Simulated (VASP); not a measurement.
A run of VASP 6.6.1 is set up as follows.

File INCAR:

```
ALGO = Normal
DIPOL = 0.5 0.5 0.262
EDIFF = 1E-6
ENCUT = 520
GGA = PE
GGA_COMPAT = False
IDIPOL = 3
ISIF = 2
ISMEAR = 0
IVDW = 12
LASPH = True
LCHARG = False
LDIPOL = True
LREAL = False
LWAVE = False
NBANDS = 28
NELM = 120
NELMDL = -8
PREC = Accurate
SIGMA = 0.05
```

KPOINTS

```
k-points
0
Gamma
  6 6 1
```

POSCAR

```
Mg2HO2
1.0
    6.5890342344      0.0000000000      0.0000000000
   -3.2945171172      5.7062710334      0.0000000000
    0.0000000000      0.0000000000     18.0000000000
Mg O H
4 4 2
Direct
    0.1666666667      0.3333333333      0.2222222222
    0.1666666667      0.8333333333      0.2222222222
    0.6666666667      0.3333333333      0.2222222222
    0.6666666667      0.8333333333      0.2222222222
    0.3333333333      0.1666666667      0.2222222222
    0.3333333333      0.6666666667      0.2222222222
    0.8333333333      0.1666666667      0.2222222222
    0.8333333333      0.6666666667      0.2222222222
    0.8069132762      0.8069122061      0.4222222222
    0.6930867238      0.6930877939      0.4222222222
```

Potentials or basis: VASP PAW PBE potentials, release 64 (Mg, O, H).

Command:

```sh
$ cat potpaw_PBE.64/Mg/POTCAR potpaw_PBE.64/O/POTCAR potpaw_PBE.64/H/POTCAR > POTCAR
$ mpirun -np 1 vasp_std > vasp.out
```

Problem. Predict the largest force.

Solution. 0.026 eV/Å.

Problem. Estimate the band gap on the k mesh.

Solution. 3.43 eV (least direct gap 3.53 eV).

Forces on the atoms (eV/Å):
```
Mg  -0.004  0.002 -0.006
Mg  -0.007 -0.009  0.002
Mg   0.004  0.010  0.002
Mg   0.008 -0.005  0.025
O   -0.002  0.001  0.011
O    0.000 -0.003  0.003
O    0.002  0.001  0.003
O    0.004 -0.002 -0.013
H    0.006  0.018 -0.013
H   -0.012 -0.014 -0.013
```

Time and hardware: the PBE+D3(BJ) single point behind this (10 atoms in its input) took 7.6 min (wall time) on one MPI rank of virtual AMD Turin. The host was shared with other jobs.
